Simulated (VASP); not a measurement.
# ZrSiO3 (Pm-3m) in VASP: notebook

The runs below take ZrSiO3 through single point, with r2SCAN.

Program: VASP 6.6.1. These are calculated values, not measurements. Logs are shortened: lines on timing, memory, paths and dates and some standing lists are left out, and cuts for length are marked.

### 1 The cell of the first run

It takes space group Pm-3m (No. 221, cubic). Conventional cell: a = 3.607 Å, b = 3.607 Å, c = 3.607 Å, α = 90.00°, β = 90.00°, γ = 90.00°. Within 3.4 Å of Zr (site symmetry m-3m) lie 12 O at 2.55 Å and 8 Si at 3.12 Å. Si (site symmetry m-3m) has 6 O at 1.80 Å within 2.4 Å. O (site symmetry 4/mmm) has 2 Si at 1.80 Å within 2.4 Å.

### 2 Single point, r2SCAN

POSCAR

```
ZrSiO3
1.0
    3.6072879391      0.0000000000      0.0000000000
    0.0000000000      3.6072879391      0.0000000000
    0.0000000000      0.0000000000      3.6072879391
Zr Si O
1 1 3
Direct
    0.0000000000      0.0000000000      0.0000000000
    0.5000000000      0.5000000000      0.5000000000
    0.5000000000      0.5000000000      0.0000000000
    0.0000000000      0.5000000000      0.5000000000
    0.5000000000      0.0000000000      0.5000000000
```

INCAR.step1

```
SYSTEM = ZrSiO3
PREC = Accurate
ENCUT = 660
ISMEAR = 1
SIGMA = 0.05
LREAL = .False.
LASPH = .True.
NELM = 120
NBANDS = 25
GGA = PE
ALGO = Normal
EDIFF = 1E-5
LWAVE = .True.
LCHARG = .False.
GGA_COMPAT = .False.
```

INCAR.step2

```
SYSTEM = ZrSiO3
PREC = Accurate
ENCUT = 660
EDIFF = 1E-6
ISMEAR = 1
SIGMA = 0.05
LREAL = .False.
LASPH = .True.
NELM = 120
ALGO = Normal
ISIF = 2
LWAVE = .False.
LCHARG = .False.
METAGGA = R2SCAN
LMIXTAU = .True.
NBANDS = 25
ISTART = 1
GGA_COMPAT = .False.
```

KPOINTS

```
Automatic mesh
0
Gamma
  5 5 5
  0 0 0
```

Potentials or basis: VASP PAW PBE potentials, release 64 (Zr_sv, Si, O).

On the command line:

```
> cat potpaw_PBE.64/Zr_sv/POTCAR potpaw_PBE.64/Si/POTCAR potpaw_PBE.64/O/POTCAR > POTCAR
> cp INCAR.step1 INCAR
> mpirun -np 1 vasp_std > vasp.out
> cp INCAR.step2 INCAR
> mpirun -np 1 vasp_std > vasp.out
```

OUTCAR:

```text
SYSTEM = ZrSiO3
   PREC = Accurate
   ENCUT = 660
   EDIFF = 1E-6
   ISMEAR = 1
   LREAL = .False.
   LASPH = .True.
   NELM = 120
   ISIF = 2
   METAGGA = R2SCAN
   ISTART = 1

 ion  position               nearest neighbor table
   1  0.000  0.000  0.000-   3 2.55   4 2.55   5 2.55   4 2.55   5 2.55   3 2.55   4 2.55   4 2.55
                             3 2.55   5 2.55   5 2.55   3 2.55   2 3.12   2 3.12   2 3.12   2 3.12
   2  0.500  0.500  0.500-   3 1.80   4 1.80   5 1.80   3 1.80   5 1.80   4 1.80   1 3.12   1 3.12
                             1 3.12   1 3.12   1 3.12   1 3.12   1 3.12   1 3.12
   3  0.500  0.500  0.000-   2 1.80   2 1.80   1 2.55   1 2.55   1 2.55   1 2.55
   4  0.000  0.500  0.500-   2 1.80   2 1.80   1 2.55   1 2.55   1 2.55   1 2.55
   5  0.500  0.000  0.500-   2 1.80   2 1.80   1 2.55   1 2.55   1 2.55   1 2.55

  LATTYP: Found a simple cubic cell.
 ALAT       =     3.6072879391

  Lattice vectors:

 A1 = (   3.6072879391,   0.0000000000,   0.0000000000)
 A2 = (   0.0000000000,   3.6072879391,   0.0000000000)
 A3 = (   0.0000000000,   0.0000000000,   3.6072879391)

Analysis of symmetry for initial positions (statically):
=====================================================================
 Subroutine PRICEL returns:
 Original cell was already a primitive cell.

 Routine SETGRP: Setting up the symmetry group for a
 simple cubic supercell.

 Subroutine GETGRP returns: Found 48 space group operations
 (whereof 48 operations were pure point group operations)
 out of a pool of 48 trial point group operations.

The static configuration has the point symmetry O_h .

Analysis of symmetry for dynamics (positions and initial velocities):
=====================================================================
 Subroutine PRICEL returns:
 Original cell was already a primitive cell.

 Routine SETGRP: Setting up the symmetry group for a
 simple cubic supercell.

 Subroutine GETGRP returns: Found 48 space group operations
 (whereof 48 operations were pure point group operations)
 out of a pool of 48 trial point group operations.

The dynamic configuration has the point symmetry O_h .

 Subroutine INISYM returns: Found 48 space group operations
 (whereof 48 operations are pure point group operations),
 and found     1 'primitive' translations

----------------------------------------------------------------------------------------

                                     Primitive cell

  volume of cell :      46.9399

  direct lattice vectors                    reciprocal lattice vectors
     3.607287939  0.000000000  0.000000000     0.277216573  0.000000000  0.000000000
     0.000000000  3.607287939  0.000000000     0.000000000  0.277216573  0.000000000
     0.000000000  0.000000000  3.607287939     0.000000000  0.000000000  0.277216573

  length of vectors
     3.607287939  3.607287939  3.607287939     0.277216573  0.277216573  0.277216573

  position of ions in fractional coordinates (direct lattice)
     0.000000000  0.000000000  0.000000000
     0.500000000  0.500000000  0.500000000
     0.500000000  0.500000000  0.000000000
     0.000000000  0.500000000  0.500000000
     0.500000000  0.000000000  0.500000000

  ion indices of the primitive-cell ions
   primitive index   ion index
                 1           1
                 2           2
                 3           3
                 4           4
                 5           5

----------------------------------------------------------------------------------------

 KPOINTS: Automatic mesh

Automatic generation of k-mesh.
 Grid dimensions read from file:
 generate k-points for:    5    5    5

 Generating k-lattice:

  Cartesian coordinates                     Fractional coordinates (reciprocal lattice)
     0.055443315  0.000000000  0.000000000     0.200000000  0.000000000  0.000000000
     0.000000000  0.055443315  0.000000000     0.000000000  0.200000000  0.000000000
     0.000000000  0.000000000  0.055443315     0.000000000  0.000000000  0.200000000

  Length of vectors
     0.055443315  0.055443315  0.055443315

  Shift w.r.t. Gamma in fractional coordinates (k-lattice)
     0.000000000  0.000000000  0.000000000

 Subroutine IBZKPT returns following result:
 ===========================================

 Found     10 irreducible k-points:

 Following reciprocal coordinates:
            Coordinates               Weight
  0.000000  0.000000  0.000000      1.000000
  0.200000  0.000000  0.000000      6.000000
  0.400000  0.000000  0.000000      6.000000
  0.200000  0.200000  0.000000     12.000000
  0.400000  0.200000  0.000000     24.000000
  0.400000  0.400000  0.000000     12.000000
  0.200000  0.200000  0.200000      8.000000
  0.400000  0.200000  0.200000     24.000000
  0.400000  0.400000  0.200000     24.000000
  0.400000  0.400000  0.400000      8.000000
   k-points           NKPTS =     10   k-points in BZ     NKDIM =     10   number of bands    NBANDS=     25
   number of dos      NEDOS =    301   number of ions     NIONS =      5
   total plane-waves  NPLWV =  27000
   dimension x,y,z NGX =    30 NGY =   30 NGZ =   30
   dimension x,y,z NGXF=    60 NGYF=   60 NGZF=   60
   ions per type =               1   1   3
   NGX,Y,Z   is equivalent  to a cutoff of  13.83, 13.83, 13.83 a.u.
   NGXF,Y,Z  is equivalent  to a cutoff of  27.65, 27.65, 27.65 a.u.
 SYSTEM =  ZrSiO3
   PREC   = accura    normal or accurate (medium, high low for compatibility)
   ISTART =      1    job   : 0-new  1-cont  2-samecut
   ICHARG =      0    charge: 1-file 2-atom 10-const
   ISPIN  =      1    spin polarized calculation?
   LNONCOLLINEAR =      F non collinear calculations
   LSORBIT =      F    spin-orbit coupling
   LASPH  =      T    aspherical Exc in radial PAW
   ENCUT  =  660.0 eV  48.51 Ry    6.96 a.u.   7.56  7.56  7.56*2*pi/ulx,y,z
   NELM   =    120;   NELMIN=  2; NELMDL=  0     # of ELM steps
   EDIFF  = 0.1E-05   stopping-criterion for ELM
   LREAL  =      F    real-space projection
   EDIFFG = 0.1E-04   stopping-criterion for IOM
   NSW    =      0    number of steps for IOM
   IBRION =     -1    ionic relax: 0-MD 1-quasi-New 2-CG
   NFREE  =      0    steps in history (QN), initial steepest desc. (CG)
   ISIF   =      2    stress and relaxation
   ISYM   =      2    0-nonsym 1-usesym 2-fastsym
   POTIM  = 0.5000    time-step for ionic-motion
   TEBEG  =    0.0;   TEEND  =   0.0 temperature during run
   PSTRESS=    0.0 pullay stress
   NELECT =      34.0000    total number of electrons
   NUPDOWN=      -1.0000    fix difference up-down
   EMIN   =  10.00;   EMAX   =-10.00  energy-range for DOS
   EFERMI =   0.00;   METHOD = LEGACY
   ISMEAR =     1;   SIGMA  =   0.05  broadening in eV -4-tet -1-fermi 0-gaus
   EFERMI_NEDOS =   21; number of points for ismear=-14 and -15
   IALGO  =     38    algorithm
   IMIX   =      4    mixing-type and parameters
     AMIX     =   0.40;   BMIX     =  1.00
     AMIX_MAG =   1.60;   BMIX_MAG =  1.00
  volume/ion in A,a.u.               =       9.39        63.35
  Fermi-wavevector in a.u.,A,eV,Ry     =   1.470236  2.778343 29.410262  2.161593
  Thomas-Fermi vector in A             =   2.585517
   LORBIT       =      0    0 simple, 1 ext, 2 COOP (PROOUT), +10 PAW based schemes
   METAGGA = R2SCAN    functional components
   LHFCALC =     F    Hartree Fock is set to
   AEXX    =    0.0000 exact exchange contribution
   IVDW    =     0    specifies the selected vdW correction
   LEPSILON=     F    determine dielectric tensor
   LRPA    =     F    only Hartree local field effects (RPA)
 non-spin polarized calculation
 Methfessel and Paxton  Order N= 1 SIGMA  =   0.05
  energy-cutoff  :      660.00
  volume of cell :       46.94
 maximum number of plane-waves:      1839
 NGX is ok and might be reduce to    30
   NGX = 15   NGY = 15   NGZ = 15

 number of electron      33.9999994 magnetization

 Free energy of the ion-electron system (eV)
  ---------------------------------------------------
  ext. energy  EPLUGINS =         0.00000000
  ---------------------------------------------------
  free energy    TOTEN  =       -59.52734914 eV

  energy without entropy =      -59.52598813  energy(sigma->0) =      -59.52689547

 E-fermi :  13.9845     XC(G=0): -13.1328

 val. band max:       13.9806884412   @ k =   0.4000   0.0000   0.0000
 cond. band min:      13.9948172487   @ k =   0.4000   0.2000   0.2000
 fundamental gap:      0.0141288075
 Fermi energy:        13.9844967106

 k-point     1 :       0.0000    0.0000    0.0000
  band No.  band energies     occupation
      1     -39.0345      2.00000
      2     -16.4220      2.00000
      3     -16.4220      2.00000
      4     -16.4220      2.00000
      5     -13.4255      2.00000
      6      -9.9976      2.00000
[... 17 lines left out ...]
     24      22.9949      0.00000
     25      22.9949      0.00000

 k-point     2 :       0.2000    0.0000    0.0000
  band No.  band energies     occupation
      1     -39.0296      2.00000
      2     -16.6127      2.00000
      3     -16.4109      2.00000
      4     -16.4109      2.00000
      5     -13.0466      2.00000
      6     -10.2709      2.00000
[... 17 lines left out ...]
     24      22.1502      0.00000
     25      23.2744      0.00000

 k-point     3 :       0.4000    0.0000    0.0000
  band No.  band energies     occupation
      1     -39.0216      2.00000
      2     -16.8772      2.00000
      3     -16.3928      2.00000
      4     -16.3928      2.00000
      5     -12.2240      2.00000
      6     -10.9769      2.00000
[... 17 lines left out ...]
     24      20.9809      0.00000
     25      21.4338      0.00000

 k-point     4 :       0.2000    0.2000    0.0000
  band No.  band energies     occupation
      1     -39.0248      2.00000
      2     -16.6264      2.00000
      3     -16.5258      2.00000
      4     -16.4002      2.00000
      5     -12.7415      2.00000
      6     -10.3213      2.00000
[... 17 lines left out ...]
     24      21.7929      0.00000
     25      23.0972      0.00000

 k-point     5 :       0.4000    0.2000    0.0000
  band No.  band energies     occupation
      1     -39.0170      2.00000
      2     -16.8175      2.00000
      3     -16.5163      2.00000
      4     -16.3827      2.00000
      5     -12.0619      2.00000
      6     -10.8825      2.00000
[... 17 lines left out ...]
     24      21.0150      0.00000
     25      21.4800      0.00000

 k-point     6 :       0.4000    0.4000    0.0000
  band No.  band energies     occupation
      1     -39.0096      2.00000
      2     -16.7274      2.00000
      3     -16.6936      2.00000
      4     -16.3665      2.00000
      5     -11.6900      2.00000
      6     -10.7552      2.00000
[... 17 lines left out ...]
     24      20.3353      0.00000
     25      20.9936      0.00000

 k-point     7 :       0.2000    0.2000    0.2000
  band No.  band energies     occupation
      1     -39.0201      2.00000
      2     -16.6285      2.00000
      3     -16.5018      2.00000
      4     -16.5018      2.00000
      5     -12.4909      2.00000
      6     -10.3395      2.00000
[... 17 lines left out ...]
     24      21.5731      0.00000
     25      22.9869      0.00000

 k-point     8 :       0.4000    0.2000    0.2000
  band No.  band energies     occupation
      1     -39.0125      2.00000
      2     -16.7633      2.00000
      3     -16.5190      2.00000
      4     -16.4625      2.00000
      5     -11.9159      2.00000
      6     -10.8539      2.00000
[... 17 lines left out ...]
     24      20.5269      0.00000
     25      21.6526      0.00000

 k-point     9 :       0.4000    0.4000    0.2000
  band No.  band energies     occupation
      1     -39.0052      2.00000
      2     -16.6815      2.00000
      3     -16.6491      2.00000
      4     -16.4487      2.00000
      5     -11.5672      2.00000
      6     -10.8390      2.00000
[... 17 lines left out ...]
     24      20.1282      0.00000
     25      20.6124      0.00000

 k-point    10 :       0.4000    0.4000    0.4000
  band No.  band energies     occupation
      1     -38.9982      2.00000
      2     -16.6084      2.00000
      3     -16.5746      2.00000
      4     -16.5746      2.00000
      5     -11.3012      2.00000
      6     -10.9770      2.00000
[... 17 lines left out ...]
     24      19.5142      0.00000
     25      19.5142      0.00000

------------------------ aborting loop because EDIFF is reached ----------------------------------------

  FORCE on cell =-STRESS in cart. coord.  units (eV):
  Direction    XX          YY          ZZ          XY          YZ          ZX
  --------------------------------------------------------------------------------------
  -------------------------------------------------------------------------------------
  Total       -0.0342358     -0.0342358     -0.0342358      0.0000000      0.0000000      0.0000000
  in kB       -1.1685549     -1.1685549     -1.1685549      0.0000000      0.0000000      0.0000000
  external PRESSURE =      -1.1685549 kB  Pullay stress =       0.0000000 kB

 VOLUME and BASIS-vectors are now :
 -----------------------------------------------------------------------------
  energy-cutoff  :      660.00
  volume of cell :       46.94
      direct lattice vectors                 reciprocal lattice vectors
     3.607287939  0.000000000  0.000000000     0.277216573  0.000000000  0.000000000
     0.000000000  3.607287939  0.000000000     0.000000000  0.277216573  0.000000000
     0.000000000  0.000000000  3.607287939     0.000000000  0.000000000  0.277216573

 POSITION                                       TOTAL-FORCE (eV/Angst)
 -----------------------------------------------------------------------------------
      0.00000      0.00000      0.00000         0.000000      0.000000      0.000000
      1.80364      1.80364      1.80364         0.000000      0.000000      0.000000
      1.80364      1.80364      0.00000         0.000000      0.000000      0.000000
      0.00000      1.80364      1.80364         0.000000      0.000000      0.000000
      1.80364      0.00000      1.80364         0.000000      0.000000      0.000000
 -----------------------------------------------------------------------------------
    total drift:                                0.000000      0.000000     -0.000000

  FREE ENERGIE OF THE ION-ELECTRON SYSTEM (eV)
  ---------------------------------------------------
  free  energy   TOTEN  =       -59.5273491444 eV

  energy  without entropy=      -59.5259881307  energy(sigma->0) =      -59.52689547
```

It took 60 s on 1 thread of Intel Xeon (Emerald Rapids), shared host; peak memory 0.18 GiB.

Results:

```yaml
Free_energy: -59.5273 eV
Pressure: -0.1 GPa
Band_gap_on_the_k_mesh: zero (bands 17 and 18 overlap by 2.47 eV)
```

Levels at points of the mesh, in eV from the Fermi level:
```csv
k point,band 14,band 15,band 16,band 17,band 18,band 19,band 20,band 21
"(0.00, 0.00, 0.00)",-7.07,-7.07,-7.07,-2.25,-2.25,-1.44,-0.53,-0.53
```

Caveat: the PAW data sets were made with another functional, which shifts forces and pressure a little.

[end of part 1 of 2]
